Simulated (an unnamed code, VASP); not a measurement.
**Cu2O: VASP beside the unnamed code**

The input INCAR:

```
SYSTEM = Cu2O
PREC = Accurate ; ENCUT = 520
EDIFF = 1E-6 ; ISMEAR = 0
SIGMA = 0.05 ; LREAL = .FALSE.
LASPH = .TRUE. ; NELM = 60
ALGO = Normal ; ISIF = 2
LWAVE = .FALSE. ; LCHARG = .TRUE.
GGA = PS ; LELF = .TRUE.
LVHAR = .TRUE. ; NBANDS = 37
```

KPOINTS

```
Automatic mesh
0
G
  8 8 8
  0 0 0
```

The input POSCAR:

```
Cu2O
1.0
    3.8845645770      0.0000000000      0.0000000000
    0.0000000000      3.8845645770      0.0000000000
    0.0000000000      0.0000000000      4.2223528011
Cu O
4 2
Direct
    0.2500000000      0.2500000000      0.2500000000
    0.2500000000      0.7500000000      0.7500000000
    0.7500000000      0.7500000000      0.2500000000
    0.7500000000      0.2500000000      0.7500000000
    0.0000000000      0.0000000000      0.0000000000
    0.5000000000      0.5000000000      0.5000000000
```

Input for the unnamed code:

```yaml
crystal:
  lattice:
    - [3.884564577, 0.0, 0.0]
    - [0.0, 3.884564577, 0.0]
    - [0.0, 0.0, 4.2223528011]
  atoms:
    - { symbol: Cu, position: [0.25, 0.25, 0.25] }
    - { symbol: Cu, position: [0.25, 0.75, 0.75] }
    - { symbol: Cu, position: [0.75, 0.75, 0.25] }
    - { symbol: Cu, position: [0.75, 0.25, 0.75] }
    - { symbol: O, position: [0.0, 0.0, 0.0] }
    - { symbol: O, position: [0.5, 0.5, 0.5] }
basis:
  ecutwfc: 420
kpoints:
  mp_grid: { grid: [8, 8, 8] }
hamiltonian:
  xc: pbesol
scf:
  occupations: { method: gaussian, width: 0.05 }
output:
  forces: true
  stress: true
  eigenvalues: true
  write_density: true
  write_potential: true
  elf: true
  volumetric_format: npy
```

Change from the starting cell: strain -0.080 along x and y, +0.000 along z, atoms carried along.

Alike in both runs: task single point; functional PBEsol; k mesh 8 × 8 × 8; occupations gaussian, width 0.05 eV; no spin polarisation.

|  | VASP | unnamed code |
| --- | --- | --- |
| version | VASP 6.6.1 | unnamed code |
| potentials or method | VASP PAW PBE potentials, release 64 (Cu, O), cutoff 520 eV | scalar-relativistic, plane waves, PAW |
| valence electrons in the cell | 56 | 88 |

|  | VASP | unnamed code | unnamed code less VASP |
| --- | --- | --- | --- |
| gap on the k mesh at the Fermi level (eV) | none | none | - |
| pressure (GPa) | 33.3 | 31.8 | -1.52 |
| traceless stress, the component that is largest in VASP (GPa) | 0.89 | 0.72 | -0.177 |

VASP's potentials were made for PBE, not for PBEsol. A gap of «none» marks a metal or a gap that the smearing closes. Both programs put the cell under a high pressure, so it lies far from rest at this level. VASP's potentials hold 56 valence electrons a cell and the unnamed code's 88, so a difference there can come from the potentials and not from the codes.

How long it took:

- unnamed code: 9.5 s of wall time on 2 threads of an Arm Neoverse V1, started by `dft run input.yaml --threads 2 --pin off --max-ram 5120MiB --backend cpu --events-out ev --progress --plain --runs-dir out`.

Each time is that of a single run on a host shared with other jobs, which can slow it. A run may also have computed things that aren't shown. The unnamed code was a development build. These times show the scale of the cost.
